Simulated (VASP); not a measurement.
# Si2Bi2Se (P6/mmm) in VASP: notebook

The runs below take Si2Bi2Se through single point, relaxation of cell and atoms, with PBE.

All numbers are computed with VASP 6.6.1; they aren't measurements. Logs are shortened: lines on timing, memory, paths and dates and some standing lists are left out, and cuts for length are marked.

**1. The cell of the first run**

Symmetry: P6/mmm, No. 191, hexagonal system. The conventional cell has a = 4.223 Å, b = 4.223 Å, c = 9.443 Å, α = 90.00°, β = 90.00°, γ = 120.00°. Within 3.3 Å of Si (site symmetry -6m2) lie 3 Si at 2.44 Å and 6 Bi at 3.20 Å. Within 3.5 Å of Bi (site symmetry 6mm) lie 1 Se at 2.65 Å and 6 Si at 3.20 Å. Se (site symmetry 6/mmm) has 2 Bi at 2.65 Å within 3.5 Å.

The cell was generated, and may not be a known phase.

**2. Single point, PBE**

File INCAR:

```
ALGO = Normal
EDIFF = 1E-6
ENCUT = 500
GGA = PE
GGA_COMPAT = F
ISIF = 2
ISMEAR = 0
LASPH = T
LCHARG = F
LREAL = F
LWAVE = F
NBANDS = 30
NELM = 120
PREC = Accurate
SIGMA = 0.15
```

File KPOINTS:

```
k-points
0
Gamma
  3 3 2
```

File POSCAR:

```
Si2Bi2Se
1.0
    4.2233411749      0.0000000000      0.0000000000
   -2.1116705874      3.6575207463      0.0000000000
    0.0000000000      0.0000000000      9.4432018488
Si Bi Se
2 2 1
Direct
    0.3333333333      0.6666666667      0.0000000000
    0.6666666667      0.3333333333      0.0000000000
    0.0000000000      0.0000000000      0.2194870152
    0.0000000000      0.0000000000      0.7805129848
    0.0000000000      0.0000000000      0.5000000000
```

Potentials or basis: VASP PAW PBE potentials, release 64 (Si, Bi_d, Se).

Started as:

```
$ cat potpaw_PBE.64/Si/POTCAR potpaw_PBE.64/Bi_d/POTCAR potpaw_PBE.64/Se/POTCAR > POTCAR
$ mpirun -np 1 vasp_std > vasp.out
```

OUTCAR:

```text
EDIFF = 1E-6
   ENCUT = 500
   GGA = PE
   ISIF = 2
   ISMEAR = 0
   LASPH = T
   LREAL = F
   NELM = 120
   PREC = Accurate

 ion  position               nearest neighbor table
   1  0.333  0.667  0.000-   2 2.44   2 2.44   2 2.44   4 3.20   3 3.20   4 3.20   3 3.20   4 3.20
                             3 3.20
   2  0.667  0.333  0.000-   1 2.44   1 2.44   1 2.44   4 3.20   3 3.20   3 3.20   4 3.20   3 3.20
                             4 3.20
   3  0.000  0.000  0.219-   5 2.65   2 3.20   1 3.20   1 3.20   2 3.20   2 3.20   1 3.20
   4  0.000  0.000  0.781-   5 2.65   2 3.20   1 3.20   1 3.20   2 3.20   2 3.20   1 3.20
   5  0.000  0.000  0.500-   3 2.65   4 2.65

  LATTYP: Found a hexagonal cell.
 ALAT       =     4.2233411749
 C/A-ratio  =     2.2359552444

  Lattice vectors:

 A1 = (   4.2233411749,   0.0000000000,   0.0000000000)
 A2 = (  -2.1116705874,   3.6575207463,   0.0000000000)
 A3 = (   0.0000000000,   0.0000000000,   9.4432018488)

Analysis of symmetry for initial positions (statically):
=====================================================================
 Subroutine PRICEL returns:
 Original cell was already a primitive cell.

 Routine SETGRP: Setting up the symmetry group for a
 hexagonal supercell.

 Subroutine GETGRP returns: Found 24 space group operations
 (whereof 24 operations were pure point group operations)
 out of a pool of 24 trial point group operations.

The static configuration has the point symmetry D_6h.

Analysis of symmetry for dynamics (positions and initial velocities):
=====================================================================
 Subroutine PRICEL returns:
 Original cell was already a primitive cell.

 Routine SETGRP: Setting up the symmetry group for a
 hexagonal supercell.

 Subroutine GETGRP returns: Found 24 space group operations
 (whereof 24 operations were pure point group operations)
 out of a pool of 24 trial point group operations.

The dynamic configuration has the point symmetry D_6h.

 Subroutine INISYM returns: Found 24 space group operations
 (whereof 24 operations are pure point group operations),
 and found     1 'primitive' translations

----------------------------------------------------------------------------------------

                                     Primitive cell

  volume of cell :     145.8687

  direct lattice vectors                    reciprocal lattice vectors
     4.223341175  0.000000000  0.000000000     0.236779355  0.136704624  0.000000000
    -2.111670587  3.657520746  0.000000000     0.000000000  0.273409249  0.000000000
     0.000000000  0.000000000  9.443201849     0.000000000  0.000000000  0.105896286

  length of vectors
     4.223341175  4.223341175  9.443201849     0.273409249  0.273409249  0.105896286

  position of ions in fractional coordinates (direct lattice)
     0.333333333  0.666666667  0.000000000
     0.666666667  0.333333333  0.000000000
     0.000000000  0.000000000  0.219487015
     0.000000000  0.000000000  0.780512985
     0.000000000  0.000000000  0.500000000

  ion indices of the primitive-cell ions
   primitive index   ion index
                 1           1
                 2           2
                 3           3
                 4           4
                 5           5

----------------------------------------------------------------------------------------

 KPOINTS: k-points

Automatic generation of k-mesh.
 Grid dimensions read from file:
 generate k-points for:    3    3    2

 Generating k-lattice:

  Cartesian coordinates                     Fractional coordinates (reciprocal lattice)
     0.078926452  0.045568208  0.000000000     0.333333333 -0.000000000  0.000000000
     0.000000000  0.091136416  0.000000000     0.000000000  0.333333333  0.000000000
     0.000000000  0.000000000  0.052948143     0.000000000  0.000000000  0.500000000

  Length of vectors
     0.091136416  0.091136416  0.052948143

  Shift w.r.t. Gamma in fractional coordinates (k-lattice)
     0.000000000  0.000000000  0.000000000

 Subroutine IBZKPT returns following result:
 ===========================================

 Found      6 irreducible k-points:

 Following reciprocal coordinates:
            Coordinates               Weight
  0.000000  0.000000  0.000000      1.000000
  0.333333  0.000000  0.000000      6.000000
  0.333333  0.333333  0.000000      2.000000
  0.000000  0.000000  0.500000      1.000000
  0.333333  0.000000  0.500000      6.000000
  0.333333  0.333333  0.500000      2.000000
   k-points           NKPTS =      6   k-points in BZ     NKDIM =      6   number of bands    NBANDS=     30
   number of dos      NEDOS =    301   number of ions     NIONS =      5
   total plane-waves  NPLWV =  71680
   dimension x,y,z NGX =    32 NGY =   32 NGZ =   70
   dimension x,y,z NGXF=    64 NGYF=   64 NGZF=  140
   ions per type =               2   2   1
   NGX,Y,Z   is equivalent  to a cutoff of  12.60, 12.60, 12.32 a.u.
   NGXF,Y,Z  is equivalent  to a cutoff of  25.19, 25.19, 24.65 a.u.
 SYSTEM =  unknown system
   PREC   = accura    normal or accurate (medium, high low for compatibility)
   ISTART =      0    job   : 0-new  1-cont  2-samecut
   ICHARG =      2    charge: 1-file 2-atom 10-const
   ISPIN  =      1    spin polarized calculation?
   LNONCOLLINEAR =      F non collinear calculations
   LSORBIT =      F    spin-orbit coupling
   LASPH  =      T    aspherical Exc in radial PAW
   ENCUT  =  500.0 eV  36.75 Ry    6.06 a.u.   7.70  7.70 17.22*2*pi/ulx,y,z
   NELM   =    120;   NELMIN=  2; NELMDL= -5     # of ELM steps
   EDIFF  = 0.1E-05   stopping-criterion for ELM
   LREAL  =      F    real-space projection
   EDIFFG = 0.1E-04   stopping-criterion for IOM
   NSW    =      0    number of steps for IOM
   IBRION =     -1    ionic relax: 0-MD 1-quasi-New 2-CG
   NFREE  =      0    steps in history (QN), initial steepest desc. (CG)
   ISIF   =      2    stress and relaxation
   ISYM   =      2    0-nonsym 1-usesym 2-fastsym
   POTIM  = 0.5000    time-step for ionic-motion
   TEBEG  =    0.0;   TEEND  =   0.0 temperature during run
   PSTRESS=    0.0 pullay stress
   NELECT =      44.0000    total number of electrons
   NUPDOWN=      -1.0000    fix difference up-down
   EMIN   =  10.00;   EMAX   =-10.00  energy-range for DOS
   EFERMI =   0.00;   METHOD = LEGACY
   ISMEAR =     0;   SIGMA  =   0.15  broadening in eV -4-tet -1-fermi 0-gaus
   EFERMI_NEDOS =   21; number of points for ismear=-14 and -15
   IALGO  =     38    algorithm
   IMIX   =      4    mixing-type and parameters
     AMIX     =   0.40;   BMIX     =  1.00
     AMIX_MAG =   1.60;   BMIX_MAG =  1.00
  volume/ion in A,a.u.               =      29.17       196.87
  Fermi-wavevector in a.u.,A,eV,Ry     =   1.097922  2.074772 16.400920  1.205434
  Thomas-Fermi vector in A             =   2.234291
   LORBIT       =      0    0 simple, 1 ext, 2 COOP (PROOUT), +10 PAW based schemes
   GGA     = PE    functional components
   LHFCALC =     F    Hartree Fock is set to
   AEXX    =    0.0000 exact exchange contribution
   IVDW    =     0    specifies the selected vdW correction
   LEPSILON=     F    determine dielectric tensor
   LRPA    =     F    only Hartree local field effects (RPA)
 non-spin polarized calculation
 Gauss-broadening in eV      SIGMA  =   0.15
  energy-cutoff  :      500.00
  volume of cell :      145.87
 maximum number of plane-waves:      3761
 NGX is ok and might be reduce to    32

 number of electron      44.0000001 magnetization

 Free energy of the ion-electron system (eV)
  ---------------------------------------------------
  ext. energy  EPLUGINS =         0.00000000
  ---------------------------------------------------
  free energy    TOTEN  =       -20.06555882 eV

  energy without entropy =      -20.03595661  energy(sigma->0) =      -20.05075772

 E-fermi :   4.9923     XC(G=0):  -9.0577

 val. band max:        4.9096845950   @ k =   0.0000   0.0000   0.0000
 cond. band min:       5.0029477356   @ k =   0.0000   0.0000   0.0000
 fundamental gap:      0.0932631406
 Fermi energy:         4.9923450208

 k-point     1 :       0.0000    0.0000    0.0000
  band No.  band energies     occupation
      1     -18.1429      2.00000
      2     -18.1218      2.00000
      3     -18.0949      2.00000
      4     -18.0949      2.00000
      5     -18.0942      2.00000
      6     -18.0942      2.00000
[... 22 lines left out ...]
     29       9.0723      0.00000
     30       9.5421      0.00000

 k-point     2 :       0.3333    0.0000    0.0000
  band No.  band energies     occupation
      1     -18.1364      2.00000
      2     -18.1160      2.00000
      3     -18.0950      2.00000
      4     -18.0931      2.00000
      5     -18.0894      2.00000
      6     -18.0829      2.00000
[... 22 lines left out ...]
     29       9.9488      0.00000
     30      10.1006      0.00000

 k-point     3 :       0.3333    0.3333    0.0000
  band No.  band energies     occupation
      1     -18.1320      2.00000
      2     -18.1106      2.00000
      3     -18.0896      2.00000
      4     -18.0896      2.00000
      5     -18.0843      2.00000
      6     -18.0843      2.00000
[... 22 lines left out ...]
     29       9.1949      0.00000
     30      12.0453      0.00000

 k-point     4 :       0.0000    0.0000    0.5000
  band No.  band energies     occupation
      1     -18.1356      2.00000
      2     -18.1290      2.00000
      3     -18.0949      2.00000
      4     -18.0949      2.00000
      5     -18.0942      2.00000
      6     -18.0942      2.00000
[... 22 lines left out ...]
     29       8.9692      0.00000
     30       8.9692      0.00000

 k-point     5 :       0.3333    0.0000    0.5000
  band No.  band energies     occupation
      1     -18.1293      2.00000
      2     -18.1228      2.00000
      3     -18.0948      2.00000
      4     -18.0936      2.00000
      5     -18.0888      2.00000
      6     -18.0827      2.00000
[... 22 lines left out ...]
     29       9.5414      0.00000
     30      10.7221      0.00000

 k-point     6 :       0.3333    0.3333    0.5000
  band No.  band energies     occupation
      1     -18.1247      2.00000
      2     -18.1178      2.00000
      3     -18.0890      2.00000
      4     -18.0890      2.00000
      5     -18.0844      2.00000
      6     -18.0844      2.00000
[... 22 lines left out ...]
     29       8.4019      0.00000
     30      12.4533      0.00000

------------------------ aborting loop because EDIFF is reached ----------------------------------------

  FORCE on cell =-STRESS in cart. coord.  units (eV):
  Direction    XX          YY          ZZ          XY          YZ          ZX
  --------------------------------------------------------------------------------------
  -------------------------------------------------------------------------------------
  Total        0.0090666      0.0090666      0.3826456      0.0000000      0.0000000      0.0000000
  in kB        0.0995847      0.0995847      4.2028611      0.0000000      0.0000000      0.0000000
  external PRESSURE =       1.4673435 kB  Pullay stress =       0.0000000 kB

 VOLUME and BASIS-vectors are now :
 -----------------------------------------------------------------------------
  energy-cutoff  :      500.00
  volume of cell :      145.87
      direct lattice vectors                 reciprocal lattice vectors
     4.223341175  0.000000000  0.000000000     0.236779355  0.136704624  0.000000000
    -2.111670587  3.657520746  0.000000000     0.000000000  0.273409249  0.000000000
     0.000000000  0.000000000  9.443201849     0.000000000  0.000000000  0.105896286

 POSITION                                       TOTAL-FORCE (eV/Angst)
 -----------------------------------------------------------------------------------
     -0.00000      2.43835      0.00000         0.000000     -0.000000      0.000000
      2.11167      1.21917      0.00000        -0.000000      0.000000      0.000000
      0.00000      0.00000      2.07266         0.000000     -0.000000      0.038319
      0.00000      0.00000      7.37054         0.000000      0.000000     -0.038319
      0.00000      0.00000      4.72160        -0.000000      0.000000      0.000000
 -----------------------------------------------------------------------------------
    total drift:                                0.000000     -0.000000      0.000000

  FREE ENERGIE OF THE ION-ELECTRON SYSTEM (eV)
  ---------------------------------------------------
  free  energy   TOTEN  =       -20.0655588243 eV

  energy  without entropy=      -20.0359566148  energy(sigma->0) =      -20.05075772
```

It took 34 s on 1 thread of Intel Xeon (Emerald Rapids), shared host; peak memory 0.25 GiB.

Results:

| Item | Value |
| --- | --- |
| Free energy | -20.0656 eV |
| Pressure | 0.1 GPa |
| Largest force | 0.038 eV/Å |
| Band gap on the k mesh | zero (bands 22 and 23 overlap by 1.21 eV) |

Forces on the atoms (eV/Å):
```
Si   0.000  0.000  0.000
Si   0.000  0.000  0.000
Bi   0.000  0.000  0.038
Bi   0.000  0.000 -0.038
Se   0.000  0.000  0.000
```

Caveat: the k points lie up to 0.57 Å⁻¹ apart, too coarse for converged energies and pressures of a metal; spin-orbit coupling is left out, which moves the levels of the heavy elements.

**3. Relaxation of cell and atoms, PBE**

This run uses another cell than the first one, of 26.70 Å³/atom.

File INCAR:

```
SYSTEM = Si2Bi2Se
PREC = Accurate
ENCUT = 500
EDIFF = 1E-7
ISMEAR = 0
SIGMA = 0.15
LREAL = .FALSE.
LASPH = .TRUE.
NELM = 120
ALGO = Normal
ISIF = 3
LWAVE = .FALSE.
LCHARG = .FALSE.
GGA = PE
IBRION = 2
NSW = 36
EDIFFG = -0.08
GGA_COMPAT = .FALSE.
NELMIN = 4
```

File KPOINTS:

```
regular mesh
0
G
  3 3 2
  0 0 0
```

File POSCAR:

```
Si2Bi2Se
1.0
    4.0999476200      0.0000000000      0.0000000000
   -2.0499738100      3.5506587900      0.0000000000
    0.0000000000      0.0000000000      9.1717398500
Si Bi Se
2 2 1
Direct
    0.3333333300      0.6666666700      0.0000000000
    0.6666666700      0.3333333300      0.0000000000
    0.0000000000      0.0000000000      0.1527564000
    0.0000000000      0.0000000000      0.8472436000
    0.0000000000      0.0000000000      0.5000000000
```

Potentials or basis: VASP PAW PBE potentials, release 64 (Si, Bi_d, Se).

Started as:

```
$ cat potpaw_PBE.64/Si/POTCAR potpaw_PBE.64/Bi_d/POTCAR potpaw_PBE.64/Se/POTCAR > POTCAR
$ mpirun -np 1 vasp_std > vasp.out
```

Wall time 6.1 min (1 thread of Intel Xeon 8481C, shared host); peak memory 0.25 GiB.

It converged, with:

* Free energy: -20.0644 eV
* Relaxed volume: 29.22 Å³/atom
* Relaxed cell: a = 4.221 Å, b = 4.221 Å, c = 9.467 Å, α = 90.00°, β = 90.00°, γ = 120.00°
* Space group after relaxing (to 0.1 Å): P6/mmm (No. 191)
* Energy gained by relaxing: 934.9 meV/atom
* Ionic steps: 17
* Pressure after relaxing: 0.1 GPa
* Band gap on the k mesh: zero (bands 22 and 23 overlap by 1.15 eV)

Stress tensor (GPa, compression positive):
```
0.01 0.00 0.00
0.00 0.01 0.00
0.00 0.00 0.25
```

Step by step:
```csv
step,energy change (eV),largest force (eV/Å),pressure (GPa),volume (Å³)
1,0.0000,8.1462,17.91,133.52
2,-2.6226,0.6702,-6.90,199.87
3,-3.2932,1.7174,-3.29,171.41
4,-3.2937,1.7735,-3.10,170.59
5,-3.9097,1.7930,-2.10,160.06
6,-3.0503,3.8286,13.65,130.41
7,-4.1174,1.8603,-0.70,153.40
8,-4.3526,0.8081,3.43,141.68
9,-4.3696,1.2256,2.05,144.49
10,-4.3713,1.1071,2.48,143.56
11,-4.5200,0.9126,1.26,147.07
12,-4.5436,0.3584,1.36,146.19
13,-4.6273,0.1673,-2.03,153.25
14,-4.6517,0.0208,-1.06,150.85
15,-4.6740,0.0863,-0.17,146.82
16,-4.6741,0.0912,-0.11,146.55
17,-4.6746,0.0014,0.09,146.08
```

Final structure:
```
CELL_PARAMETERS angstrom
4.22114 0.00000 0.00000
-2.11057 3.65562 0.00000
0.00000 0.00000 9.46671
ATOMIC_POSITIONS crystal
Si 0.33333 0.66667 0.00000
Si 0.66667 0.33333 0.00000
Bi 0.00000 0.00000 0.22012
Bi 0.00000 0.00000 0.77988
Se 0.00000 0.00000 0.50000
```

Levels at points of the mesh, in eV from the Fermi level:
```tsv
k point	band 20	band 21	band 22	band 23	band 24	band 25
(0.00, 0.00, 0.00)	-1.30	-0.07	-0.07	-0.02	0.80	0.96
(0.00, 0.00, 0.50)	-0.97	-0.97	-0.77	-0.77	1.66	1.66
```

Caveat: the k points lie up to 0.57 Å⁻¹ apart in the final cell, too coarse for converged energies and pressures of a metal; spin-orbit coupling is left out, which moves the levels of the heavy elements.

The gap in the log of VASP goes by the Fermi energy; the results here count the filled bands.